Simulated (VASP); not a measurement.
MgCdTeS: single point with PBE

MgCdTeS:

```
Mg Cd Te S
1.0
     4.20688    0.00000    0.00000
    -2.10344    3.64326    0.00000
     0.00000    0.00000    7.00754
Mg Cd Te S
1 1 1 1
Direct
  0.33333 0.66667 0.96095
  0.00000 0.00000 0.43837
  0.66667 0.33333 0.64918
  0.00000 0.00000 0.08069
```

The cell was built from a structure type or drawn by symmetry, and may not be a known phase.

```yaml
Program: VASP 6.6.1
Task: single point
Functional: PBE
Potentials_or_basis: VASP PAW PBE potentials, release 64 (Mg, Cd, Te, S)
Cutoff: 600 eV
k_mesh: 6 × 6 × 4
Occupations: gaussian, width 0.1 eV
Spin: no spin polarisation
Dipole_correction: no
Further_INCAR_settings: ALGO = Normal; EDIFF = 1e-06; NBANDS = 21
```

The pressure is 0.0 GPa, the largest force is 0.040 eV/Å and the band gap on the k mesh is 0.84 eV.

Forces in eV/Å, atoms in the order of the input:
```
Mg   0.000  0.000  0.014
Cd   0.000  0.000 -0.007
Te   0.000  0.000  0.033
S    0.000  0.000 -0.040
```

Stress tensor (GPa, compression positive):
```
0.01 0.00 0.00
0.00 0.01 0.00
0.00 0.00 0.09
```

Levels at points of the mesh, in eV from the valence-band top:
| k point | band 10 | band 11 | band 12 | band 13 | band 14 | band 15 | band 16 | band 17 |
| --- | --- | --- | --- | --- | --- | --- | --- | --- |
| (0.00, 0.00, 0.00) | -2.06 | -0.96 | 0.00 | 0.00 | 0.85 | 3.03 | 5.07 | 5.23 |
| (0.50, 0.00, 0.00) | -3.55 | -2.65 | -1.89 | -0.83 | 1.49 | 3.15 | 3.64 | 4.87 |
| (0.00, 0.00, 0.50) | -2.01 | -2.01 | -0.06 | -0.06 | 2.55 | 2.96 | 4.42 | 4.89 |
| (0.50, 0.00, 0.50) | -2.47 | -2.36 | -1.63 | -1.16 | 0.99 | 2.70 | 3.68 | 4.83 |

Wall time 2.3 min on 1 thread of Intel Xeon 8259CL, with other jobs on the host, peak memory 0.31 GiB.

Caveat: spin-orbit coupling is left out, which moves the levels of the heavy elements. A k mesh can miss the band edges.
